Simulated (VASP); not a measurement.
# GaN (F-43m) in VASP: single point with PBEsol

Aim: the single point of GaN with PBEsol.

Program: VASP 6.6.1. These are calculated values, not measurements. Logs are shortened: lines on timing, memory, paths and dates and some standing lists are left out, and cuts for length are marked.

### 1 The cell of the first run

It takes space group F-43m (No. 216, cubic). The conventional cell has a = 4.507 Å, b = 4.507 Å, c = 4.507 Å, α = 90.00°, β = 90.00°, γ = 90.00°. Within 2.6 Å of Ga (site symmetry -43m) lie 4 N at 1.95 Å. N (site symmetry -43m) has 4 Ga at 1.95 Å within 2.6 Å.

### 2 Single point, PBEsol

Contents of INCAR:

```
SYSTEM = GaN
PREC     = Accurate       ! precision mode
ENCUT    = 600            ! plane-wave cutoff, eV
EDIFF    = 1E-6           ! SCF threshold, eV
ISMEAR   = 0              ! smearing method
SIGMA    = 0.01           ! smearing width, eV
LREAL    = .FALSE.        ! projectors in reciprocal space
LASPH    = .TRUE.         ! aspherical terms in the spheres
NELM     = 120            ! most SCF steps
ALGO     = Normal         ! electronic algorithm
ISIF     = 2              ! what is computed and relaxed
LWAVE    = .FALSE.        ! write WAVECAR
LCHARG   = .FALSE.        ! write CHGCAR
GGA      = PS             ! functional
NBANDS   = 16             ! bands
GGA_COMPAT= .FALSE.
```

Contents of KPOINTS:

```
regular mesh
0
G
  6 6 6
  0 0 0
```

Contents of POSCAR:

```
GaN
1.0
    0.0000000000      2.2535006100      2.2535006100
    2.2535006100      0.0000000000      2.2535006100
    2.2535006100      2.2535006100      0.0000000000
Ga N
1 1
Direct
    0.0000000000      0.0000000000      0.0000000000
    0.7499999989      0.7499999989      0.7499999989
```

Potentials or basis: VASP PAW PBE potentials, release 64 (Ga_d, N).

Started as:

```console
cat potpaw_PBE.64/Ga_d/POTCAR potpaw_PBE.64/N/POTCAR > POTCAR
mpirun -np 1 vasp_std > vasp.out
```

OUTCAR:

```text
SYSTEM = GaN
   PREC = Accurate
   ENCUT = 600
   EDIFF = 1E-6
   ISMEAR = 0
   LREAL = .FALSE.
   LASPH = .TRUE.
   NELM = 120
   ISIF = 2
   GGA = PS

 ion  position               nearest neighbor table
   1  0.000  0.000  0.000-   2 1.95   2 1.95   2 1.95   2 1.95
   2  0.750  0.750  0.750-   1 1.95   1 1.95   1 1.95   1 1.95

  LATTYP: Found a face centered cubic cell.
 ALAT       =     4.5070012200

  Lattice vectors:

 A1 = (   0.0000000000,   2.2535006100,   2.2535006100)
 A2 = (   2.2535006100,   0.0000000000,   2.2535006100)
 A3 = (   2.2535006100,   2.2535006100,   0.0000000000)

Analysis of symmetry for initial positions (statically):
=====================================================================
 Subroutine PRICEL returns:
 Original cell was already a primitive cell.

 Routine SETGRP: Setting up the symmetry group for a
 face centered cubic supercell.

 Subroutine GETGRP returns: Found 24 space group operations
 (whereof 24 operations were pure point group operations)
 out of a pool of 48 trial point group operations.

The static configuration has the point symmetry T_d .

Analysis of symmetry for dynamics (positions and initial velocities):
=====================================================================
 Subroutine PRICEL returns:
 Original cell was already a primitive cell.

 Routine SETGRP: Setting up the symmetry group for a
 face centered cubic supercell.

 Subroutine GETGRP returns: Found 24 space group operations
 (whereof 24 operations were pure point group operations)
 out of a pool of 48 trial point group operations.

The dynamic configuration has the point symmetry T_d .

 Subroutine INISYM returns: Found 24 space group operations
 (whereof 24 operations are pure point group operations),
 and found     1 'primitive' translations

----------------------------------------------------------------------------------------

                                     Primitive cell

  volume of cell :      22.8877

  direct lattice vectors                    reciprocal lattice vectors
     0.000000000  2.253500610  2.253500610    -0.221877020  0.221877020  0.221877020
     2.253500610  0.000000000  2.253500610     0.221877020 -0.221877020  0.221877020
     2.253500610  2.253500610  0.000000000     0.221877020  0.221877020 -0.221877020

  length of vectors
     3.186931125  3.186931125  3.186931125     0.384302272  0.384302272  0.384302272

  position of ions in fractional coordinates (direct lattice)
     0.000000000  0.000000000  0.000000000
     0.749999999  0.749999999  0.749999999

  ion indices of the primitive-cell ions
   primitive index   ion index
                 1           1
                 2           2

----------------------------------------------------------------------------------------

 KPOINTS: regular mesh

Automatic generation of k-mesh.
 Grid dimensions read from file:
 generate k-points for:    6    6    6

 Generating k-lattice:

  Cartesian coordinates                     Fractional coordinates (reciprocal lattice)
    -0.036979503  0.036979503  0.036979503     0.166666667  0.000000000  0.000000000
     0.036979503 -0.036979503  0.036979503     0.000000000  0.166666667  0.000000000
     0.036979503  0.036979503 -0.036979503     0.000000000  0.000000000  0.166666667

  Length of vectors
     0.064050379  0.064050379  0.064050379

  Shift w.r.t. Gamma in fractional coordinates (k-lattice)
     0.000000000  0.000000000  0.000000000

 Subroutine IBZKPT returns following result:
 ===========================================

 Found     16 irreducible k-points:

 Following reciprocal coordinates:
            Coordinates               Weight
  0.000000  0.000000  0.000000      1.000000
  0.166667  0.000000  0.000000      8.000000
  0.333333  0.000000  0.000000      8.000000
  0.500000  0.000000  0.000000      4.000000
  0.166667  0.166667  0.000000      6.000000
  0.333333  0.166667  0.000000     24.000000
[... 8 lines left out ...]
 -0.333333  0.333333  0.166667     24.000000
 -0.333333  0.500000  0.166667     12.000000
   k-points           NKPTS =     16   k-points in BZ     NKDIM =     16   number of bands    NBANDS=     16
   number of dos      NEDOS =    301   number of ions     NIONS =      2
   total plane-waves  NPLWV =  21952
   dimension x,y,z NGX =    28 NGY =   28 NGZ =   28
   dimension x,y,z NGXF=    56 NGYF=   56 NGZF=   56
   ions per type =               1   1
   NGX,Y,Z   is equivalent  to a cutoff of  14.61, 14.61, 14.61 a.u.
   NGXF,Y,Z  is equivalent  to a cutoff of  29.21, 29.21, 29.21 a.u.
 SYSTEM =  GaN
   PREC   = accura    normal or accurate (medium, high low for compatibility)
   ISTART =      0    job   : 0-new  1-cont  2-samecut
   ICHARG =      2    charge: 1-file 2-atom 10-const
   ISPIN  =      1    spin polarized calculation?
   LNONCOLLINEAR =      F non collinear calculations
   LSORBIT =      F    spin-orbit coupling
   LASPH  =      T    aspherical Exc in radial PAW
   ENCUT  =  600.0 eV  44.10 Ry    6.64 a.u.   6.37  6.37  6.37*2*pi/ulx,y,z
   NELM   =    120;   NELMIN=  2; NELMDL= -5     # of ELM steps
   EDIFF  = 0.1E-05   stopping-criterion for ELM
   LREAL  =      F    real-space projection
   EDIFFG = 0.1E-04   stopping-criterion for IOM
   NSW    =      0    number of steps for IOM
   IBRION =     -1    ionic relax: 0-MD 1-quasi-New 2-CG
   NFREE  =      0    steps in history (QN), initial steepest desc. (CG)
   ISIF   =      2    stress and relaxation
   ISYM   =      2    0-nonsym 1-usesym 2-fastsym
   POTIM  = 0.5000    time-step for ionic-motion
   TEBEG  =    0.0;   TEEND  =   0.0 temperature during run
   PSTRESS=    0.0 pullay stress
   NELECT =      18.0000    total number of electrons
   NUPDOWN=      -1.0000    fix difference up-down
   EMIN   =  10.00;   EMAX   =-10.00  energy-range for DOS
   EFERMI =   0.00;   METHOD = LEGACY
   ISMEAR =     0;   SIGMA  =   0.01  broadening in eV -4-tet -1-fermi 0-gaus
   EFERMI_NEDOS =   21; number of points for ismear=-14 and -15
   IALGO  =     38    algorithm
   IMIX   =      4    mixing-type and parameters
     AMIX     =   0.40;   BMIX     =  1.00
     AMIX_MAG =   1.60;   BMIX_MAG =  1.00
  volume/ion in A,a.u.               =      11.44        77.23
  Fermi-wavevector in a.u.,A,eV,Ry     =   1.511117  2.855596 31.068543  2.283473
  Thomas-Fermi vector in A             =   2.621216
   LORBIT       =      0    0 simple, 1 ext, 2 COOP (PROOUT), +10 PAW based schemes
   GGA     = PS    functional components
   LHFCALC =     F    Hartree Fock is set to
   AEXX    =    0.0000 exact exchange contribution
   IVDW    =     0    specifies the selected vdW correction
   LEPSILON=     F    determine dielectric tensor
   LRPA    =     F    only Hartree local field effects (RPA)
 non-spin polarized calculation
 Gauss-broadening in eV      SIGMA  =   0.01
  energy-cutoff  :      600.00
  volume of cell :       22.89
 maximum number of plane-waves:       778
 NGX is ok and might be reduce to    28
   NGX = 13   NGY = 13   NGZ = 13

 number of electron      18.0000005 magnetization

 Free energy of the ion-electron system (eV)
  ---------------------------------------------------
  ext. energy  EPLUGINS =         0.00000000
  ---------------------------------------------------
  free energy    TOTEN  =       -13.11897750 eV

  energy without entropy =      -13.11897750  energy(sigma->0) =      -13.11897750

 E-fermi :   5.2304     XC(G=0): -11.9011

 val. band max:        5.1543723564   @ k =   0.0000   0.0000   0.0000
 cond. band min:       6.8350419339   @ k =   0.0000   0.0000   0.0000
 fundamental gap:      1.6806695775
 Fermi energy:         5.2304383900

 k-point     1 :       0.0000    0.0000    0.0000
  band No.  band energies     occupation
      1     -10.7795      2.00000
      2      -8.2539      2.00000
      3      -8.2539      2.00000
      4      -8.2539      2.00000
      5      -7.9290      2.00000
      6      -7.9290      2.00000
[... 8 lines left out ...]
     15      23.8415      0.00000
     16      23.8415      0.00000

 k-point     2 :       0.1667    0.0000    0.0000
  band No.  band energies     occupation
      1     -10.4878      2.00000
      2      -8.2195      2.00000
      3      -8.2195      2.00000
      4      -8.1304      2.00000
      5      -7.9305      2.00000
      6      -7.9305      2.00000
[... 8 lines left out ...]
     15      21.9284      0.00000
     16      21.9284      0.00000

 k-point     3 :       0.3333    0.0000    0.0000
  band No.  band energies     occupation
      1      -9.9976      2.00000
      2      -8.1738      2.00000
      3      -8.1738      2.00000
      4      -7.9081      2.00000
      5      -7.9081      2.00000
      6      -7.4704      2.00000
[... 8 lines left out ...]
     15      22.6940      0.00000
     16      22.6940      0.00000

 k-point     4 :       0.5000    0.0000    0.0000
  band No.  band energies     occupation
      1      -9.8381      2.00000
      2      -8.1652      2.00000
      3      -8.1652      2.00000
      4      -7.8814      2.00000
      5      -7.8814      2.00000
      6      -6.6763      2.00000
[... 8 lines left out ...]
     15      24.6847      0.00000
     16      24.6847      0.00000
[... 172 lines left out ...]
 k-point    14 :       0.5000    0.3333    0.1667
  band No.  band energies     occupation
      1      -9.7688      2.00000
      2      -8.1176      2.00000
      3      -8.0966      2.00000
      4      -7.9893      2.00000
      5      -7.8920      2.00000
      6      -6.8117      2.00000
[... 8 lines left out ...]
     15      24.9010      0.00000
     16      27.4379      0.00000

 k-point    15 :      -0.3333    0.3333    0.1667
  band No.  band energies     occupation
      1      -9.6943      2.00000
      2      -8.1323      2.00000
      3      -8.0651      2.00000
      4      -7.9531      2.00000
      5      -7.9059      2.00000
      6      -6.1737      2.00000
[... 8 lines left out ...]
     15      23.8871      0.00000
     16      27.8323      0.00000

 k-point    16 :      -0.3333    0.5000    0.1667
  band No.  band energies     occupation
      1      -9.6590      2.00000
      2      -8.1240      2.00000
      3      -8.0475      2.00000
      4      -7.9378      2.00000
      5      -7.8890      2.00000
      6      -6.0242      2.00000
[... 8 lines left out ...]
     15      25.6694      0.00000
     16      28.0730      0.00000

------------------------ aborting loop because EDIFF is reached ----------------------------------------

  FORCE on cell =-STRESS in cart. coord.  units (eV):
  Direction    XX          YY          ZZ          XY          YZ          ZX
  --------------------------------------------------------------------------------------
  -------------------------------------------------------------------------------------
  Total       -0.2180230     -0.2180230     -0.2180230      0.0000000      0.0000000      0.0000000
  in kB      -15.2619416    -15.2619416    -15.2619416      0.0000000      0.0000000      0.0000000
  external PRESSURE =     -15.2619416 kB  Pullay stress =       0.0000000 kB

 VOLUME and BASIS-vectors are now :
 -----------------------------------------------------------------------------
  energy-cutoff  :      600.00
  volume of cell :       22.89
      direct lattice vectors                 reciprocal lattice vectors
     0.000000000  2.253500610  2.253500610    -0.221877020  0.221877020  0.221877020
     2.253500610  0.000000000  2.253500610     0.221877020 -0.221877020  0.221877020
     2.253500610  2.253500610  0.000000000     0.221877020  0.221877020 -0.221877020

 POSITION                                       TOTAL-FORCE (eV/Angst)
 -----------------------------------------------------------------------------------
      0.00000      0.00000      0.00000         0.000000      0.000000     -0.000000
      3.38025      3.38025      3.38025        -0.000000     -0.000000      0.000000
 -----------------------------------------------------------------------------------
    total drift:                                0.000003      0.000003      0.000003

  FREE ENERGIE OF THE ION-ELECTRON SYSTEM (eV)
  ---------------------------------------------------
  free  energy   TOTEN  =       -13.1189774956 eV

  energy  without entropy=      -13.1189774956  energy(sigma->0) =      -13.11897750
```

Wall time 5.1 s (1 thread of Intel Xeon 6975P-C (Granite Rapids), shared host); peak memory 0.15 GiB.

What came out:

```
Free energy            : -13.1190 eV
Pressure               : -1.5 GPa
Band gap on the k mesh : 1.68 eV, direct
```

Caveat: the PAW data sets were made with another functional, which shifts forces and pressure a little.
